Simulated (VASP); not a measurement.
# Si5P3 (P-4) in VASP: single point with PBE

Aim: the single point of Si5P3 with PBE.

Program: VASP 6.6.1. These are calculated values, not measurements. Logs are shortened: lines on timing, memory, paths and dates and some standing lists are left out, and cuts for length are marked.

## Step 1: The cell of the first run

It takes space group P-4 (No. 81, tetragonal). Conventional cell: a = 3.670 Å, b = 3.670 Å, c = 9.982 Å, α = 90.00°, β = 90.00°, γ = 90.00°. Within 3.0 Å of Si (site symmetry 1) lie 2 P at 2.29 to 2.30 Å and 4 Si at 2.37 to 2.82 Å. Within 3.9 Å of Si (site symmetry -4) lie 8 P at 2.93 Å and 8 Si at 3.38 to 3.67 Å. P (site symmetry 2) has 6 Si at 2.29 to 2.93 Å and 1 P at 2.71 Å within 3.0 Å. P (site symmetry -4) has 4 Si at 2.30 Å within 3.0 Å.

The cell was generated, and may not be a known phase.

## Step 2: Single point, PBE

File INCAR:

```
  ALGO = Normal
  EDIFF = 1E-6
  ENCUT = 500
  GGA = PE
  GGA_COMPAT = F
  ISIF = 2
  ISMEAR = 0
  LASPH = T
  LCHARG = T
  LELF = T
  LREAL = F
  LVHAR = T
  LWAVE = F
  NBANDS = 28
  NELM = 120
  PREC = Accurate
  SIGMA = 0.2
```

File KPOINTS:

```
k-points
0
Gamma
  4 4 2
```

File POSCAR:

```
Si5P3
1.0
    3.6704034407      0.0000000000      0.0000000000
    0.0000000000      3.6704034407      0.0000000000
    0.0000000000      0.0000000000      9.9821801624
Si P
5 3
Direct
    0.7268870843      0.2695049938      0.1826690522
    0.2731129157      0.7304950062      0.1826690522
    0.2695049938      0.2731129157      0.8173309478
    0.7304950062      0.7268870843      0.8173309478
    0.5000000000      0.5000000000      0.5000000000
    0.0000000000      0.0000000000      0.6359134737
    0.0000000000      0.0000000000      0.3640865263
    0.0000000000      0.0000000000      0.0000000000
```

Potentials or basis: VASP PAW PBE potentials, release 64 (Si, P).

Launch:

```console
$ cat potpaw_PBE.64/Si/POTCAR potpaw_PBE.64/P/POTCAR > POTCAR
$ mpirun -np 1 vasp_std > vasp.out
```

OUTCAR:

```text
EDIFF = 1E-6
   ENCUT = 500
   GGA = PE
   ISIF = 2
   ISMEAR = 0
   LASPH = T
   LREAL = F
   NELM = 120
   PREC = Accurate

 ion  position               nearest neighbor table
   1  0.727  0.270  0.183-   7 2.29   8 2.30   2 2.37   2 2.59   2 2.62   2 2.82
   2  0.273  0.730  0.183-   7 2.29   8 2.30   1 2.37   1 2.59   1 2.62   1 2.82
   3  0.270  0.273  0.817-   6 2.29   8 2.30   4 2.37   4 2.59   4 2.62   4 2.82
   4  0.730  0.727  0.817-   6 2.29   8 2.30   3 2.37   3 2.59   3 2.62   3 2.82
   5  0.500  0.500  0.500-   6 2.93   7 2.93   6 2.93   7 2.93   6 2.93   7 2.93   6 2.93   7 2.93

   6  0.000  0.000  0.636-   3 2.29   4 2.29   7 2.71   5 2.93   5 2.93   5 2.93   5 2.93
   7  0.000  0.000  0.364-   1 2.29   2 2.29   6 2.71   5 2.93   5 2.93   5 2.93   5 2.93
   8  0.000  0.000  0.000-   1 2.30   2 2.30   3 2.30   4 2.30

  LATTYP: Found a simple tetragonal cell.
 ALAT       =     3.6704034407
 C/A-ratio  =     2.7196411304

  Lattice vectors:

 A1 = (   3.6704034407,   0.0000000000,   0.0000000000)
 A2 = (   0.0000000000,   3.6704034407,   0.0000000000)
 A3 = (   0.0000000000,   0.0000000000,   9.9821801624)

Analysis of symmetry for initial positions (statically):
=====================================================================
 Subroutine PRICEL returns:
 Original cell was already a primitive cell.

 Routine SETGRP: Setting up the symmetry group for a
 simple tetragonal supercell.

 Subroutine GETGRP returns: Found  4 space group operations
 (whereof  4 operations were pure point group operations)
 out of a pool of 16 trial point group operations.

The static configuration has the point symmetry S_4 .

Analysis of symmetry for dynamics (positions and initial velocities):
=====================================================================
 Subroutine PRICEL returns:
 Original cell was already a primitive cell.

 Routine SETGRP: Setting up the symmetry group for a
 simple tetragonal supercell.

 Subroutine GETGRP returns: Found  4 space group operations
 (whereof  4 operations were pure point group operations)
 out of a pool of 16 trial point group operations.

The dynamic configuration has the point symmetry S_4 .

 Subroutine INISYM returns: Found  4 space group operations
 (whereof  4 operations are pure point group operations),
 and found     1 'primitive' translations

----------------------------------------------------------------------------------------

                                     Primitive cell

  volume of cell :     134.4785

  direct lattice vectors                    reciprocal lattice vectors
     3.670403441  0.000000000  0.000000000     0.272449614  0.000000000  0.000000000
     0.000000000  3.670403441  0.000000000     0.000000000  0.272449614  0.000000000
     0.000000000  0.000000000  9.982180162     0.000000000  0.000000000  0.100178516

  length of vectors
     3.670403441  3.670403441  9.982180162     0.272449614  0.272449614  0.100178516

  position of ions in fractional coordinates (direct lattice)
     0.726887084  0.269504994  0.182669052
     0.273112916  0.730495006  0.182669052
     0.269504994  0.273112916  0.817330948
     0.730495006  0.726887084  0.817330948
     0.500000000  0.500000000  0.500000000
     0.000000000  0.000000000  0.635913474
     0.000000000  0.000000000  0.364086526
     0.000000000  0.000000000  0.000000000

  ion indices of the primitive-cell ions
   primitive index   ion index
                 1           1
                 2           2
                 3           3
                 4           4
                 5           5
                 6           6
                 7           7
                 8           8

----------------------------------------------------------------------------------------

 KPOINTS: k-points

Automatic generation of k-mesh.
 Grid dimensions read from file:
 generate k-points for:    4    4    2

 Generating k-lattice:

  Cartesian coordinates                     Fractional coordinates (reciprocal lattice)
     0.068112403  0.000000000  0.000000000     0.250000000  0.000000000  0.000000000
     0.000000000  0.068112403  0.000000000     0.000000000  0.250000000  0.000000000
     0.000000000  0.000000000  0.050089258     0.000000000  0.000000000  0.500000000

  Length of vectors
     0.068112403  0.068112403  0.050089258

  Shift w.r.t. Gamma in fractional coordinates (k-lattice)
     0.000000000  0.000000000  0.000000000

 Subroutine IBZKPT returns following result:
 ===========================================

 Found     12 irreducible k-points:

 Following reciprocal coordinates:
            Coordinates               Weight
  0.000000  0.000000  0.000000      1.000000
  0.250000  0.000000  0.000000      4.000000
  0.500000  0.000000  0.000000      2.000000
  0.250000  0.250000  0.000000      4.000000
  0.500000  0.250000  0.000000      4.000000
  0.500000  0.500000  0.000000      1.000000
  0.000000  0.000000  0.500000      1.000000
  0.250000  0.000000  0.500000      4.000000
  0.500000  0.000000  0.500000      2.000000
  0.250000  0.250000  0.500000      4.000000
  0.500000  0.250000  0.500000      4.000000
  0.500000  0.500000  0.500000      1.000000
   k-points           NKPTS =     12   k-points in BZ     NKDIM =     12   number of bands    NBANDS=     28
   number of dos      NEDOS =    301   number of ions     NIONS =      8
   total plane-waves  NPLWV =  62720
   dimension x,y,z NGX =    28 NGY =   28 NGZ =   80
   dimension x,y,z NGXF=    56 NGYF=   56 NGZF=  160
   ions per type =               5   3
   NGX,Y,Z   is equivalent  to a cutoff of  12.68, 12.68, 13.32 a.u.
   NGXF,Y,Z  is equivalent  to a cutoff of  25.36, 25.36, 26.65 a.u.
 SYSTEM =  unknown system
   PREC   = accura    normal or accurate (medium, high low for compatibility)
   ISTART =      0    job   : 0-new  1-cont  2-samecut
   ICHARG =      2    charge: 1-file 2-atom 10-const
   ISPIN  =      1    spin polarized calculation?
   LNONCOLLINEAR =      F non collinear calculations
   LSORBIT =      F    spin-orbit coupling
   LASPH  =      T    aspherical Exc in radial PAW
   ENCUT  =  500.0 eV  36.75 Ry    6.06 a.u.   6.69  6.69 18.20*2*pi/ulx,y,z
   NELM   =    120;   NELMIN=  2; NELMDL= -5     # of ELM steps
   EDIFF  = 0.1E-05   stopping-criterion for ELM
   LREAL  =      F    real-space projection
   EDIFFG = 0.1E-04   stopping-criterion for IOM
   NSW    =      0    number of steps for IOM
   IBRION =     -1    ionic relax: 0-MD 1-quasi-New 2-CG
   NFREE  =      0    steps in history (QN), initial steepest desc. (CG)
   ISIF   =      2    stress and relaxation
   ISYM   =      2    0-nonsym 1-usesym 2-fastsym
   POTIM  = 0.5000    time-step for ionic-motion
   TEBEG  =    0.0;   TEEND  =   0.0 temperature during run
   PSTRESS=    0.0 pullay stress
   NELECT =      35.0000    total number of electrons
   NUPDOWN=      -1.0000    fix difference up-down
   EMIN   =  10.00;   EMAX   =-10.00  energy-range for DOS
   EFERMI =   0.00;   METHOD = LEGACY
   ISMEAR =     0;   SIGMA  =   0.20  broadening in eV -4-tet -1-fermi 0-gaus
   EFERMI_NEDOS =   21; number of points for ismear=-14 and -15
   IALGO  =     38    algorithm
   IMIX   =      4    mixing-type and parameters
     AMIX     =   0.40;   BMIX     =  1.00
     AMIX_MAG =   1.60;   BMIX_MAG =  1.00
  volume/ion in A,a.u.               =      16.81       113.44
  Fermi-wavevector in a.u.,A,eV,Ry     =   1.045233  1.975204 14.864533  1.092512
  Thomas-Fermi vector in A             =   2.180020
   LORBIT       =      0    0 simple, 1 ext, 2 COOP (PROOUT), +10 PAW based schemes
   GGA     = PE    functional components
   LHFCALC =     F    Hartree Fock is set to
   AEXX    =    0.0000 exact exchange contribution
   IVDW    =     0    specifies the selected vdW correction
   LEPSILON=     F    determine dielectric tensor
   LRPA    =     F    only Hartree local field effects (RPA)
 non-spin polarized calculation
 Gauss-broadening in eV      SIGMA  =   0.20
  energy-cutoff  :      500.00
  volume of cell :      134.48
 maximum number of plane-waves:      3442
 NGX is ok and might be reduce to    28

 number of electron      35.0000002 magnetization

 Free energy of the ion-electron system (eV)
  ---------------------------------------------------
  ext. energy  EPLUGINS =         0.00000000
  ---------------------------------------------------
  free energy    TOTEN  =       -40.40629368 eV

  energy without entropy =      -40.34859272  energy(sigma->0) =      -40.37744320

 E-fermi :   7.8509     XC(G=0): -10.4849

 val. band max:        7.7621716235   @ k =   0.2500   0.0000   0.0000
 cond. band min:       7.8835682869   @ k =   0.2500   0.2500   0.0000
 fundamental gap:      0.1213966634
 Fermi energy:         7.8509056283

 k-point     1 :       0.0000    0.0000    0.0000
  band No.  band energies     occupation
      1      -6.5327      2.00000
      2      -5.2790      2.00000
      3      -4.6761      2.00000
      4      -1.1214      2.00000
      5      -0.7479      2.00000
      6       2.2527      2.00000
[... 20 lines left out ...]
     27      13.1456      0.00000
     28      13.5258      0.00000

 k-point     2 :       0.2500    0.0000    0.0000
  band No.  band energies     occupation
      1      -6.0122      2.00000
      2      -4.7298      2.00000
      3      -4.2143      2.00000
      4      -0.7907      2.00000
      5      -0.6320      2.00000
      6       0.0520      2.00000
[... 20 lines left out ...]
     27      11.9008      0.00000
     28      12.5874      0.00000

 k-point     3 :       0.5000    0.0000    0.0000
  band No.  band energies     occupation
      1      -5.1625      2.00000
      2      -3.7675      2.00000
      3      -3.5133      2.00000
      4      -2.2786      2.00000
      5      -1.4572      2.00000
      6      -0.2196      2.00000
[... 20 lines left out ...]
     27      11.5003      0.00000
     28      12.5365      0.00000

 k-point     4 :       0.2500    0.2500    0.0000
  band No.  band energies     occupation
      1      -5.5172      2.00000
      2      -4.2054      2.00000
      3      -3.7832      2.00000
      4      -0.7013      2.00000
      5      -0.2909      2.00000
      6       0.3301      2.00000
[... 20 lines left out ...]
     27      12.4487      0.00000
     28      13.2573      0.00000

 k-point     5 :       0.5000    0.2500    0.0000
  band No.  band energies     occupation
      1      -4.7429      2.00000
      2      -3.3364      2.00000
      3      -3.1597      2.00000
      4      -1.6662      2.00000
      5      -0.8880      2.00000
      6       0.3743      2.00000
[... 20 lines left out ...]
     27      13.8984      0.00000
     28      14.1819      0.00000

 k-point     6 :       0.5000    0.5000    0.0000
  band No.  band energies     occupation
      1      -4.1581      2.00000
      2      -2.7278      2.00000
      3      -2.7027      2.00000
      4      -0.2859      2.00000
      5      -0.2859      2.00000
      6       0.4991      2.00000
[... 20 lines left out ...]
     27      12.7796      0.00000
     28      14.8429      0.00000

 k-point     7 :       0.0000    0.0000    0.5000
  band No.  band energies     occupation
      1      -6.3939      2.00000
      2      -5.8311      2.00000
      3      -3.5409      2.00000
      4      -2.9252      2.00000
      5       1.3134      2.00000
      6       1.6488      2.00000
[... 20 lines left out ...]
     27      12.0077      0.00000
     28      12.0077      0.00000

 k-point     8 :       0.2500    0.0000    0.5000
  band No.  band energies     occupation
      1      -5.8798      2.00000
      2      -5.2926      2.00000
      3      -3.1578      2.00000
      4      -2.3338      2.00000
      5      -0.2711      2.00000
      6       0.1847      2.00000
[... 20 lines left out ...]
     27      12.0564      0.00000
     28      12.9331      0.00000

 k-point     9 :       0.5000    0.0000    0.5000
  band No.  band energies     occupation
      1      -5.0501      2.00000
      2      -4.3734      2.00000
      3      -2.6097      2.00000
      4      -2.1141      2.00000
      5      -1.8201      2.00000
      6      -0.9841      2.00000
[... 20 lines left out ...]
     27      11.9164      0.00000
     28      12.1287      0.00000

 k-point    10 :       0.2500    0.2500    0.5000
  band No.  band energies     occupation
      1      -5.3909      2.00000
      2      -4.7815      2.00000
      3      -2.7915      2.00000
      4      -1.7705      2.00000
      5      -0.4281      2.00000
      6       0.5025      2.00000
[... 20 lines left out ...]
     27      12.8272      0.00000
     28      13.1666      0.00000

 k-point    11 :       0.5000    0.2500    0.5000
  band No.  band energies     occupation
      1      -4.6331      2.00000
      2      -3.9571      2.00000
      3      -2.2822      2.00000
      4      -1.5139      2.00000
      5      -1.2204      2.00000
      6      -0.5184      2.00000
[... 20 lines left out ...]
     27      13.4217      0.00000
     28      13.4312      0.00000

 k-point    12 :       0.5000    0.5000    0.5000
  band No.  band energies     occupation
      1      -4.0540      2.00000
      2      -3.3807      2.00000
      3      -1.8634      2.00000
      4      -0.2623      2.00000
      5      -0.2623      2.00000
      6       0.0739      2.00000
[... 20 lines left out ...]
     27      14.7949      0.00000
     28      14.7949      0.00000

------------------------ aborting loop because EDIFF is reached ----------------------------------------

  FORCE on cell =-STRESS in cart. coord.  units (eV):
  Direction    XX          YY          ZZ          XY          YZ          ZX
  --------------------------------------------------------------------------------------
  -------------------------------------------------------------------------------------
  Total       -0.1292849     -0.1292849      0.2440372     -0.0000000      0.0000000      0.0000000
  in kB       -1.5403005     -1.5403005      2.9074592     -0.0000002      0.0000000      0.0000000
  external PRESSURE =      -0.0577139 kB  Pullay stress =       0.0000000 kB

 VOLUME and BASIS-vectors are now :
 -----------------------------------------------------------------------------
  energy-cutoff  :      500.00
  volume of cell :      134.48
      direct lattice vectors                 reciprocal lattice vectors
     3.670403441  0.000000000  0.000000000     0.272449614  0.000000000  0.000000000
     0.000000000  3.670403441  0.000000000     0.000000000  0.272449614  0.000000000
     0.000000000  0.000000000  9.982180162     0.000000000  0.000000000  0.100178516

 POSITION                                       TOTAL-FORCE (eV/Angst)
 -----------------------------------------------------------------------------------
      2.66797      0.98919      1.82344        -0.010517      0.018909      0.011831
      1.00243      2.68121      1.82344         0.010517     -0.018909      0.011831
      0.98919      1.00243      8.15874         0.018909      0.010517     -0.011831
      2.68121      2.66797      8.15874        -0.018909     -0.010517     -0.011831
      1.83520      1.83520      4.99109        -0.000000      0.000000      0.000000
      0.00000      0.00000      6.34780        -0.000000      0.000000      0.069031
      0.00000      0.00000      3.63438        -0.000000     -0.000000     -0.069031
      0.00000      0.00000      0.00000        -0.000000      0.000000      0.000000
 -----------------------------------------------------------------------------------
    total drift:                               -0.000000     -0.000000     -0.000000

  FREE ENERGIE OF THE ION-ELECTRON SYSTEM (eV)
  ---------------------------------------------------
  free  energy   TOTEN  =       -40.4062936804 eV

  energy  without entropy=      -40.3485927180  energy(sigma->0) =      -40.37744320
```

It took 37 s on 1 thread of Intel Xeon (Emerald Rapids), shared host; peak memory 0.23 GiB.

What came out:

* Free energy: -40.4063 eV
* Pressure: 0.0 GPa
* Largest force: 0.069 eV/Å
* Band gap on the k mesh: zero (an odd number of electrons rules out a gap without spin polarisation)

Forces on the atoms (eV/Å):
```
Si  -0.011  0.019  0.012
Si   0.011 -0.019  0.012
Si   0.019  0.011 -0.012
Si  -0.019 -0.011 -0.012
Si   0.000  0.000  0.000
P    0.000  0.000  0.069
P    0.000  0.000 -0.069
P    0.000  0.000  0.000
```

Caveat: the k points lie up to 0.43 Å⁻¹ apart, too coarse for converged energies and pressures of a metal; an odd number of electrons without spin polarisation forces a metal; a magnetic or distorted state may lie lower.

The gap in the log of VASP goes by the Fermi energy; the results here count the filled bands.